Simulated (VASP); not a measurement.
# BaZrO3 (Pm-3m) in VASP: further runs, part 2 of 2

VASP 6.6.1. Earlier steps stand in the parts before.

## Step 5: Single point, LDA

Contents of INCAR:

```
SYSTEM = BaZrO3
  PREC = Accurate
  ENCUT = 600
  EDIFF = 1E-6
  ISMEAR = 0
  SIGMA = 0.1
  LREAL = .FALSE.
  LASPH = .TRUE.
  NELM = 120
  ALGO = Normal
  ISIF = 2
  LWAVE = .FALSE.
  LCHARG = .FALSE.
  GGA = CA
  NBANDS = 28
  GGA_COMPAT = .FALSE.
```

Contents of KPOINTS:

```
regular mesh
0
G
  4 4 4
  0 0 0
```

Contents of POSCAR:

```
BaZrO3
1.0
    4.1475222360      0.0000000000      0.0000000000
    0.0000000000      4.1475222360      0.0000000000
    0.0000000000      0.0000000000      4.1475222360
Ba O Zr
1 3 1
Direct
    0.0000000000      0.0000000000      0.0000000000
    0.5000000000      0.5000000000      0.0000000000
    0.0000000000      0.5000000000      0.5000000000
    0.5000000000      0.0000000000      0.5000000000
    0.5000000000      0.5000000000      0.5000000000
```

Potentials or basis: VASP PAW LDA potentials, release 64 (Ba_sv, O, Zr_sv).

Started as:

```
> cat potpaw_LDA.64/Ba_sv/POTCAR potpaw_LDA.64/O/POTCAR potpaw_LDA.64/Zr_sv/POTCAR > POTCAR
> mpirun -np 1 vasp_std > vasp.out
```

OUTCAR:

```text
SYSTEM = BaZrO3
   PREC = Accurate
   ENCUT = 600
   EDIFF = 1E-6
   ISMEAR = 0
   LREAL = .FALSE.
   LASPH = .TRUE.
   NELM = 120
   ISIF = 2
   GGA = CA

 ion  position               nearest neighbor table
   1  0.000  0.000  0.000-   2 2.93   3 2.93   4 2.93   3 2.93   4 2.93   2 2.93   3 2.93   3 2.93
                             2 2.93   4 2.93   4 2.93   2 2.93   5 3.59   5 3.59   5 3.59   5 3.59
   2  0.500  0.500  0.000-   5 2.07   5 2.07   1 2.93   1 2.93   1 2.93   1 2.93
   3  0.000  0.500  0.500-   5 2.07   5 2.07   1 2.93   1 2.93   1 2.93   1 2.93
   4  0.500  0.000  0.500-   5 2.07   5 2.07   1 2.93   1 2.93   1 2.93   1 2.93
   5  0.500  0.500  0.500-   2 2.07   3 2.07   4 2.07   2 2.07   4 2.07   3 2.07   1 3.59   1 3.59
                             1 3.59   1 3.59   1 3.59   1 3.59   1 3.59   1 3.59

  LATTYP: Found a simple cubic cell.
 ALAT       =     4.1475222360

  Lattice vectors:

 A1 = (   4.1475222360,   0.0000000000,   0.0000000000)
 A2 = (   0.0000000000,   4.1475222360,   0.0000000000)
 A3 = (   0.0000000000,   0.0000000000,   4.1475222360)

Analysis of symmetry for initial positions (statically):
=====================================================================
 Subroutine PRICEL returns:
 Original cell was already a primitive cell.

 Routine SETGRP: Setting up the symmetry group for a
 simple cubic supercell.

 Subroutine GETGRP returns: Found 48 space group operations
 (whereof 48 operations were pure point group operations)
 out of a pool of 48 trial point group operations.

The static configuration has the point symmetry O_h .

Analysis of symmetry for dynamics (positions and initial velocities):
=====================================================================
 Subroutine PRICEL returns:
 Original cell was already a primitive cell.

 Routine SETGRP: Setting up the symmetry group for a
 simple cubic supercell.

 Subroutine GETGRP returns: Found 48 space group operations
 (whereof 48 operations were pure point group operations)
 out of a pool of 48 trial point group operations.

The dynamic configuration has the point symmetry O_h .

 Subroutine INISYM returns: Found 48 space group operations
 (whereof 48 operations are pure point group operations),
 and found     1 'primitive' translations

----------------------------------------------------------------------------------------

                                     Primitive cell

  volume of cell :      71.3454

  direct lattice vectors                    reciprocal lattice vectors
     4.147522236  0.000000000  0.000000000     0.241107809  0.000000000  0.000000000
     0.000000000  4.147522236  0.000000000     0.000000000  0.241107809  0.000000000
     0.000000000  0.000000000  4.147522236     0.000000000  0.000000000  0.241107809

  length of vectors
     4.147522236  4.147522236  4.147522236     0.241107809  0.241107809  0.241107809

  position of ions in fractional coordinates (direct lattice)
     0.000000000  0.000000000  0.000000000
     0.500000000  0.500000000  0.000000000
     0.000000000  0.500000000  0.500000000
     0.500000000  0.000000000  0.500000000
     0.500000000  0.500000000  0.500000000

  ion indices of the primitive-cell ions
   primitive index   ion index
                 1           1
                 2           2
[... 33 lines left out ...]
  0.250000  0.000000  0.000000      6.000000
  0.500000  0.000000  0.000000      3.000000
  0.250000  0.250000  0.000000     12.000000
  0.500000  0.250000  0.000000     12.000000
  0.500000  0.500000  0.000000      3.000000
  0.250000  0.250000  0.250000      8.000000
  0.500000  0.250000  0.250000     12.000000
  0.500000  0.500000  0.250000      6.000000
  0.500000  0.500000  0.500000      1.000000
   k-points           NKPTS =     10   k-points in BZ     NKDIM =     10   number of bands    NBANDS=     28
   number of dos      NEDOS =    301   number of ions     NIONS =      5
   total plane-waves  NPLWV =  46656
   dimension x,y,z NGX =    36 NGY =   36 NGZ =   36
   dimension x,y,z NGXF=    72 NGYF=   72 NGZF=   72
   ions per type =               1   3   1
   NGX,Y,Z   is equivalent  to a cutoff of  14.43, 14.43, 14.43 a.u.
   NGXF,Y,Z  is equivalent  to a cutoff of  28.86, 28.86, 28.86 a.u.
 SYSTEM =  BaZrO3
   PREC   = accura    normal or accurate (medium, high low for compatibility)
   ISTART =      0    job   : 0-new  1-cont  2-samecut
   ICHARG =      2    charge: 1-file 2-atom 10-const
   ISPIN  =      1    spin polarized calculation?
   LNONCOLLINEAR =      F non collinear calculations
   LSORBIT =      F    spin-orbit coupling
   LASPH  =      T    aspherical Exc in radial PAW
   ENCUT  =  600.0 eV  44.10 Ry    6.64 a.u.   8.28  8.28  8.28*2*pi/ulx,y,z
   NELM   =    120;   NELMIN=  2; NELMDL= -5     # of ELM steps
   EDIFF  = 0.1E-05   stopping-criterion for ELM
   LREAL  =      F    real-space projection
   EDIFFG = 0.1E-04   stopping-criterion for IOM
   NSW    =      0    number of steps for IOM
   IBRION =     -1    ionic relax: 0-MD 1-quasi-New 2-CG
   NFREE  =      0    steps in history (QN), initial steepest desc. (CG)
   ISIF   =      2    stress and relaxation
   ISYM   =      2    0-nonsym 1-usesym 2-fastsym
   POTIM  = 0.5000    time-step for ionic-motion
   TEBEG  =    0.0;   TEEND  =   0.0 temperature during run
   PSTRESS=    0.0 pullay stress
   NELECT =      40.0000    total number of electrons
   NUPDOWN=      -1.0000    fix difference up-down
   EMIN   =  10.00;   EMAX   =-10.00  energy-range for DOS
   EFERMI =   0.00;   METHOD = LEGACY
   ISMEAR =     0;   SIGMA  =   0.10  broadening in eV -4-tet -1-fermi 0-gaus
   EFERMI_NEDOS =   21; number of points for ismear=-14 and -15
   IALGO  =     38    algorithm
   IMIX   =      4    mixing-type and parameters
     AMIX     =   0.40;   BMIX     =  1.00
     AMIX_MAG =   1.60;   BMIX_MAG =  1.00
  volume/ion in A,a.u.               =      14.27        96.29
  Fermi-wavevector in a.u.,A,eV,Ry     =   1.349914  2.550968 24.793459  1.822268
  Thomas-Fermi vector in A             =   2.477462
   LORBIT       =      0    0 simple, 1 ext, 2 COOP (PROOUT), +10 PAW based schemes
   GGA     = CA    functional components
   LHFCALC =     F    Hartree Fock is set to
   AEXX    =    0.0000 exact exchange contribution
   IVDW    =     0    specifies the selected vdW correction
   LEPSILON=     F    determine dielectric tensor
   LRPA    =     F    only Hartree local field effects (RPA)
 non-spin polarized calculation
 Gauss-broadening in eV      SIGMA  =   0.10
  energy-cutoff  :      600.00
  volume of cell :       71.35
 maximum number of plane-waves:      2409
 NGX is ok and might be reduce to    36
   NGX = 17   NGY = 17   NGZ = 17

 number of electron      39.9999990 magnetization

 Free energy of the ion-electron system (eV)
  ---------------------------------------------------
  ext. energy  EPLUGINS =         0.00000000
  ---------------------------------------------------
  free energy    TOTEN  =       -45.73437895 eV

  energy without entropy =      -45.73437895  energy(sigma->0) =      -45.73437895

 E-fermi :   4.2392     XC(G=0): -11.3936

 val. band max:        3.7039562820   @ k =   0.5000   0.5000   0.5000
 cond. band min:       6.8309129234   @ k =   0.0000   0.0000   0.0000
 fundamental gap:      3.1269566414
 Fermi energy:         4.2391913365

 k-point     1 :       0.0000    0.0000    0.0000
  band No.  band energies     occupation
      1     -42.7738      2.00000
      2     -21.3409      2.00000
      3     -21.1578      2.00000
      4     -21.1578      2.00000
      5     -21.1578      2.00000
      6     -12.4059      2.00000
[... 299 lines left out ...]
     27      13.0863      0.00000
     28      13.0863      0.00000

------------------------ aborting loop because EDIFF is reached ----------------------------------------

  FORCE on cell =-STRESS in cart. coord.  units (eV):
  Direction    XX          YY          ZZ          XY          YZ          ZX
  --------------------------------------------------------------------------------------
  -------------------------------------------------------------------------------------
  Total        0.6046354      0.6046354      0.6046354      0.0000000     -0.0000000      0.0000000
  in kB       13.5780688     13.5780688     13.5780688      0.0000000     -0.0000000      0.0000000
  external PRESSURE =      13.5780688 kB  Pullay stress =       0.0000000 kB

 VOLUME and BASIS-vectors are now :
 -----------------------------------------------------------------------------
  energy-cutoff  :      600.00
  volume of cell :       71.35
      direct lattice vectors                 reciprocal lattice vectors
     4.147522236  0.000000000  0.000000000     0.241107809  0.000000000  0.000000000
     0.000000000  4.147522236  0.000000000     0.000000000  0.241107809  0.000000000
     0.000000000  0.000000000  4.147522236     0.000000000  0.000000000  0.241107809

 POSITION                                       TOTAL-FORCE (eV/Angst)
 -----------------------------------------------------------------------------------
      0.00000      0.00000      0.00000         0.000000      0.000000      0.000000
      2.07376      2.07376      0.00000         0.000000      0.000000      0.000000
      0.00000      2.07376      2.07376         0.000000      0.000000      0.000000
      2.07376      0.00000      2.07376         0.000000      0.000000      0.000000
      2.07376      2.07376      2.07376         0.000000      0.000000      0.000000
 -----------------------------------------------------------------------------------
    total drift:                                0.000000      0.000000      0.000000

  FREE ENERGIE OF THE ION-ELECTRON SYSTEM (eV)
  ---------------------------------------------------
  free  energy   TOTEN  =       -45.7343789486 eV

  energy  without entropy=      -45.7343789486  energy(sigma->0) =      -45.73437895
```

It used 22 s of CPU time on 1 thread of Intel(R) Xeon(R) Processor (Emerald Rapids) (shared host).

What came out:

| Item | Value |
| --- | --- |
| Free energy | -45.7344 eV |
| Pressure | 1.4 GPa |
| Band gap on the k mesh | 3.13 eV (least direct gap 3.31 eV) |

Caveat: spin-orbit coupling is left out, which moves the levels of the heavy elements. A k mesh can miss the band edges.
